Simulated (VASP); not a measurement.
# Cs3SiF6 (Fm-3m) in VASP: single point with PBE

Aim: the single point of Cs3SiF6 with PBE.

Everything below comes from runs of VASP 6.6.1. Logs are shortened: lines on timing, memory, paths and dates and some standing lists are left out, and cuts for length are marked.

### 1 The cell of the first run

The structure is cubic, space group Fm-3m (No. 225). The conventional cell has a = 9.307 Å, b = 9.307 Å, c = 9.307 Å, α = 90.00°, β = 90.00°, γ = 90.00°. Cs (site symmetry -43m) has 12 F at 3.32 Å and 4 Cs at 4.03 Å and 4 Si at 4.03 Å within 4.4 Å. Within 3.6 Å of Cs (site symmetry m-3m) lie 6 F at 2.76 Å. Si (site symmetry m-3m) has 6 F at 1.89 Å within 2.5 Å. Within 2.5 Å of F (site symmetry 4mm) lie 1 Si at 1.89 Å.

### 2 Single point, PBE

Input file POSCAR:

```
Cs3SiF6
1.0
    0.0000000000      4.6537300000      4.6537300000
    4.6537300000      0.0000000000      4.6537300000
    4.6537300000      4.6537300000      0.0000000000
Cs Si F
3 1 6
Direct
    0.7500000000      0.7500000000      0.7500000000
    0.2500000000      0.2500000000      0.2500000000
    0.0000000000      0.0000000000      0.0000000000
    0.5000000000      0.5000000000      0.5000000000
    0.2965000000      0.7035000000      0.7035000000
    0.7035000000      0.2965000000      0.7035000000
    0.7035000000      0.2965000000      0.2965000000
    0.2965000000      0.7035000000      0.2965000000
    0.7035000000      0.7035000000      0.2965000000
    0.2965000000      0.2965000000      0.7035000000
```

Input file INCAR.step1:

```
SYSTEM = Cs3SiF6
ALGO = Normal
EDIFF = 1E-6
ENCUT = 520
GGA = PE
ISIF = 2
ISMEAR = -1
LASPH = .True.
LCHARG = .True.
LREAL = .False.
LWAVE = .False.
NBANDS = 48
NELM = 80
PREC = Accurate
SIGMA = 0.1
```

Input file KPOINTS.step1:

```
k-points
0
Gamma
  6 6 6
  0 0 0
```

Input file INCAR.step2:

```
SYSTEM = Cs3SiF6
ALGO = Normal
EDIFF = 1E-6
ENCUT = 520
GGA = PE
ICHARG = 11
ISIF = 2
ISMEAR = -5
LASPH = .True.
LCHARG = .False.
LORBIT = 10
LREAL = .False.
LWAVE = .False.
NEDOS = 1001
NELM = 80
PREC = Accurate
SIGMA = 0.1
```

Input file KPOINTS.step2:

```
k-points
0
Gamma
  9 9 9
  0 0 0
```

Potentials or basis: VASP PAW PBE potentials, release 64 (Cs_sv, Si, F).

On the command line:

```sh
> cat potpaw_PBE.64/Cs_sv/POTCAR potpaw_PBE.64/Si/POTCAR potpaw_PBE.64/F/POTCAR > POTCAR
> cp INCAR.step1 INCAR
> cp KPOINTS.step1 KPOINTS
> mpirun -np 1 vasp_std > vasp.out
> cp INCAR.step2 INCAR
> cp KPOINTS.step2 KPOINTS
> mpirun -np 1 vasp_std > vasp.out
```

OUTCAR:

```text
SYSTEM = Cs3SiF6
   EDIFF = 1E-6
   ENCUT = 520
   GGA = PE
   ICHARG = 11
   ISIF = 2
   ISMEAR = -5
   LASPH = .True.
   LORBIT = 10
   LREAL = .False.
   NELM = 80
   PREC = Accurate

 ion  position               nearest neighbor table
   1  0.750  0.750  0.750-
   2  0.250  0.250  0.250-
   3  0.000  0.000  0.000-
   4  0.500  0.500  0.500-   5 1.89   6 1.89   7 1.89   8 1.89   9 1.89  10 1.89
   5  0.297  0.703  0.703-   4 1.89
   6  0.703  0.297  0.703-   4 1.89
   7  0.703  0.297  0.297-   4 1.89
   8  0.297  0.703  0.297-   4 1.89
   9  0.703  0.703  0.297-   4 1.89
  10  0.297  0.297  0.703-   4 1.89

  LATTYP: Found a face centered cubic cell.
 ALAT       =     9.3074600000

  Lattice vectors:

 A1 = (   0.0000000000,   4.6537300000,   4.6537300000)
 A2 = (   4.6537300000,   0.0000000000,   4.6537300000)
 A3 = (   4.6537300000,   4.6537300000,   0.0000000000)

Analysis of symmetry for initial positions (statically):
=====================================================================
 Subroutine PRICEL returns:
 Original cell was already a primitive cell.

 Routine SETGRP: Setting up the symmetry group for a
 face centered cubic supercell.

 Subroutine GETGRP returns: Found 48 space group operations
 (whereof 48 operations were pure point group operations)
 out of a pool of 48 trial point group operations.

The static configuration has the point symmetry O_h .

Analysis of symmetry for dynamics (positions and initial velocities):
=====================================================================
 Subroutine PRICEL returns:
 Original cell was already a primitive cell.

 Routine SETGRP: Setting up the symmetry group for a
 face centered cubic supercell.

 Subroutine GETGRP returns: Found 48 space group operations
 (whereof 48 operations were pure point group operations)
 out of a pool of 48 trial point group operations.

The dynamic configuration has the point symmetry O_h .

 Subroutine INISYM returns: Found 48 space group operations
 (whereof 48 operations are pure point group operations),
 and found     1 'primitive' translations

----------------------------------------------------------------------------------------

                                     Primitive cell

  volume of cell :     201.5735

  direct lattice vectors                    reciprocal lattice vectors
     0.000000000  4.653730000  4.653730000    -0.107440698  0.107440698  0.107440698
     4.653730000  0.000000000  4.653730000     0.107440698 -0.107440698  0.107440698
     4.653730000  4.653730000  0.000000000     0.107440698  0.107440698 -0.107440698

  length of vectors
     6.581368082  6.581368082  6.581368082     0.186092748  0.186092748  0.186092748

  position of ions in fractional coordinates (direct lattice)
     0.750000000  0.750000000  0.750000000
     0.250000000  0.250000000  0.250000000
     0.000000000  0.000000000  0.000000000
     0.500000000  0.500000000  0.500000000
     0.296500000  0.703500000  0.703500000
     0.703500000  0.296500000  0.703500000
     0.703500000  0.296500000  0.296500000
     0.296500000  0.703500000  0.296500000
     0.703500000  0.703500000  0.296500000
     0.296500000  0.296500000  0.703500000

  ion indices of the primitive-cell ions
   primitive index   ion index
                 1           1
                 2           2
                 3           3
                 4           4
                 5           5
                 6           6
                 7           7
                 8           8
                 9           9
                10          10

----------------------------------------------------------------------------------------

 KPOINTS: k-points

Automatic generation of k-mesh.
 Grid dimensions read from file:
 generate k-points for:    9    9    9

 Generating k-lattice:

  Cartesian coordinates                     Fractional coordinates (reciprocal lattice)
    -0.011937855  0.011937855  0.011937855     0.111111111  0.000000000  0.000000000
     0.011937855 -0.011937855  0.011937855     0.000000000  0.111111111  0.000000000
     0.011937855  0.011937855 -0.011937855     0.000000000  0.000000000  0.111111111

  Length of vectors
     0.020676972  0.020676972  0.020676972

  Shift w.r.t. Gamma in fractional coordinates (k-lattice)
     0.000000000  0.000000000  0.000000000

 TETIRR: Found    115 inequivalent tetrahedra from     4374

 Subroutine IBZKPT returns following result:
 ===========================================

 Found     35 irreducible k-points:

 Following reciprocal coordinates:
            Coordinates               Weight
  0.000000  0.000000  0.000000      1.000000
  0.111111  0.000000  0.000000      8.000000
  0.222222  0.000000  0.000000      8.000000
  0.333333  0.000000  0.000000      8.000000
  0.444444  0.000000  0.000000      8.000000
  0.111111  0.111111  0.000000      6.000000
[... 16 lines left out ...]
 -0.333333  0.333333  0.000000     12.000000
  0.444444  0.444444  0.000000      6.000000
 [... further k-points ...]
   k-points           NKPTS =     35   k-points in BZ     NKDIM =     35   number of bands    NBANDS=     43
   number of dos      NEDOS =   1001   number of ions     NIONS =     10
   total plane-waves  NPLWV = 125000
   dimension x,y,z NGX =    50 NGY =   50 NGZ =   50
   dimension x,y,z NGXF=   100 NGYF=  100 NGZF=  100
   ions per type =               3   1   6
   NGX,Y,Z   is equivalent  to a cutoff of  12.63, 12.63, 12.63 a.u.
   NGXF,Y,Z  is equivalent  to a cutoff of  25.26, 25.26, 25.26 a.u.
 SYSTEM =  Cs3SiF6
   PREC   = accura    normal or accurate (medium, high low for compatibility)
   ISTART =      0    job   : 0-new  1-cont  2-samecut
   ICHARG =     11    charge: 1-file 2-atom 10-const
   ISPIN  =      1    spin polarized calculation?
   LNONCOLLINEAR =      F non collinear calculations
   LSORBIT =      F    spin-orbit coupling
   LASPH  =      T    aspherical Exc in radial PAW
   ENCUT  =  520.0 eV  38.22 Ry    6.18 a.u.  12.24 12.24 12.24*2*pi/ulx,y,z
   NELM   =     80;   NELMIN=  2; NELMDL=  0     # of ELM steps
   EDIFF  = 0.1E-05   stopping-criterion for ELM
   LREAL  =      F    real-space projection
   EDIFFG = 0.1E-04   stopping-criterion for IOM
   NSW    =      0    number of steps for IOM
   IBRION =     -1    ionic relax: 0-MD 1-quasi-New 2-CG
   NFREE  =      0    steps in history (QN), initial steepest desc. (CG)
   ISIF   =      2    stress and relaxation
   ISYM   =      2    0-nonsym 1-usesym 2-fastsym
   POTIM  = 0.5000    time-step for ionic-motion
   TEBEG  =    0.0;   TEEND  =   0.0 temperature during run
   PSTRESS=    0.0 pullay stress
   NELECT =      73.0000    total number of electrons
   NUPDOWN=      -1.0000    fix difference up-down
   EMIN   =  10.00;   EMAX   =-10.00  energy-range for DOS
   EFERMI =   0.00;   METHOD = LEGACY
   ISMEAR =    -5;   SIGMA  =   0.10  broadening in eV -4-tet -1-fermi 0-gaus
   EFERMI_NEDOS =   21; number of points for ismear=-14 and -15
   IALGO  =     38    algorithm
   IMIX   =      4    mixing-type and parameters
     AMIX     =   0.40;   BMIX     =  1.00
     AMIX_MAG =   1.60;   BMIX_MAG =  1.00
  volume/ion in A,a.u.               =      20.16       136.03
  Fermi-wavevector in a.u.,A,eV,Ry     =   1.166912  2.205143 18.526816  1.361683
  Thomas-Fermi vector in A             =   2.303419
   LORBIT       =     10    0 simple, 1 ext, 2 COOP (PROOUT), +10 PAW based schemes
   GGA     = PE    functional components
   LHFCALC =     F    Hartree Fock is set to
   AEXX    =    0.0000 exact exchange contribution
   IVDW    =     0    specifies the selected vdW correction
   LEPSILON=     F    determine dielectric tensor
   LRPA    =     F    only Hartree local field effects (RPA)
 non-spin polarized calculation
 Fermi weights with tetrahedron method with Bloechl corrections
  energy-cutoff  :      520.00
  volume of cell :      201.57
 maximum number of plane-waves:      5521
 NGX is ok and might be reduce to    50

 number of electron      72.9999973 magnetization

 Free energy of the ion-electron system (eV)
  ---------------------------------------------------
  ext. energy  EPLUGINS =         0.00000000
  ---------------------------------------------------
  free energy    TOTEN  =       -44.79583131 eV

  energy without entropy =      -44.79583131  energy(sigma->0) =      -44.79583131

 E-fermi :   5.2479     XC(G=0):  -8.8745

 val. band max:        5.2373812764   @ k =   0.4444   0.2222   0.1111
 cond. band min:       5.2546500936   @ k =  -0.3333   0.4444   0.2222
 fundamental gap:      0.0172688171
 Fermi energy:         5.2479243545

 k-point     1 :       0.0000    0.0000    0.0000
  band No.  band energies     occupation
      1     -21.9255      2.00000
      2     -21.2796      2.00000
      3     -21.2796      2.00000
      4     -21.2796      2.00000
      5     -21.0333      2.00000
      6     -21.0333      2.00000
[... 35 lines left out ...]
     42       7.4867      0.00000
     43       7.5079      0.00000
[... 1017 lines left out ...]
      3     -21.2816      2.00000
      4     -21.2816      2.00000
      5     -21.1010      2.00000
      6     -21.0321      2.00000
[... 35 lines left out ...]
     42       7.4466      0.00000
     43       7.4466      0.00000

 [... further k-points ...]

------------------------ aborting loop because EDIFF is reached ----------------------------------------

  FORCE on cell =-STRESS in cart. coord.  units (eV):
  Direction    XX          YY          ZZ          XY          YZ          ZX
  --------------------------------------------------------------------------------------
  -------------------------------------------------------------------------------------
  Total        3.2134087      3.2134087      3.2134087      0.0000000     -0.0000000      0.0000000
  in kB       25.5413001     25.5413001     25.5413001      0.0000000     -0.0000000      0.0000000
  external PRESSURE =      25.5413001 kB  Pullay stress =       0.0000000 kB

 VOLUME and BASIS-vectors are now :
 -----------------------------------------------------------------------------
  energy-cutoff  :      520.00
  volume of cell :      201.57
      direct lattice vectors                 reciprocal lattice vectors
     0.000000000  4.653730000  4.653730000    -0.107440698  0.107440698  0.107440698
     4.653730000  0.000000000  4.653730000     0.107440698 -0.107440698  0.107440698
     4.653730000  4.653730000  0.000000000     0.107440698  0.107440698 -0.107440698

 POSITION                                       TOTAL-FORCE (eV/Angst)
 -----------------------------------------------------------------------------------
      6.98060      6.98060      6.98060         0.000000      0.000000     -0.000000
      2.32687      2.32687      2.32687        -0.000000      0.000000      0.000000
      0.00000      0.00000      0.00000         0.000000      0.000000      0.000000
      4.65373      4.65373      4.65373         0.000000      0.000000      0.000000
      6.54780      4.65373      4.65373        -0.439423      0.000000      0.000000
      4.65373      6.54780      4.65373         0.000000     -0.439423      0.000000
      2.75966      4.65373      4.65373         0.439423      0.000000      0.000000
      4.65373      2.75966      4.65373         0.000000      0.439423      0.000000
      4.65373      4.65373      6.54780         0.000000      0.000000     -0.439423
      4.65373      4.65373      2.75966         0.000000      0.000000      0.439423
 -----------------------------------------------------------------------------------
    total drift:                               -0.000000     -0.000000      0.000000

  FREE ENERGIE OF THE ION-ELECTRON SYSTEM (eV)
  ---------------------------------------------------
  free  energy   TOTEN  =       -44.7958313138 eV

  energy  without entropy=      -44.7958313138  energy(sigma->0) =      -44.79583131

 total charge

# of ion       s       p       d       tot
------------------------------------------
    1        1.838   4.716   0.020   6.574
    2        1.838   4.716   0.020   6.574
    3        1.847   4.728   0.059   6.634
    4        0.766   0.562   0.000   1.329
    5        1.747   4.341   0.000   6.088
    6        1.747   4.341   0.000   6.088
    7        1.747   4.341   0.000   6.088
    8        1.747   4.341   0.000   6.088
    9        1.747   4.341   0.000   6.088
   10        1.747   4.341   0.000   6.088
--------------------------------------------------
tot         16.775  40.768   0.098  57.641
```

It took 6.4 min on 1 thread of Intel Xeon Platinum 8259CL at 2.50GHz (Skylake/Cascade Lake), shared host; peak memory 0.47 GiB.

Results:

```
Valence electrons inside the program's atomic spheres : Cs 6.57, 6.63 (each value once); Si 1.33; F 6.09
```

Caveat: spin-orbit coupling is left out, which moves the levels of the heavy elements; an odd number of electrons without spin polarisation forces a metal; a magnetic or distorted state may lie lower.
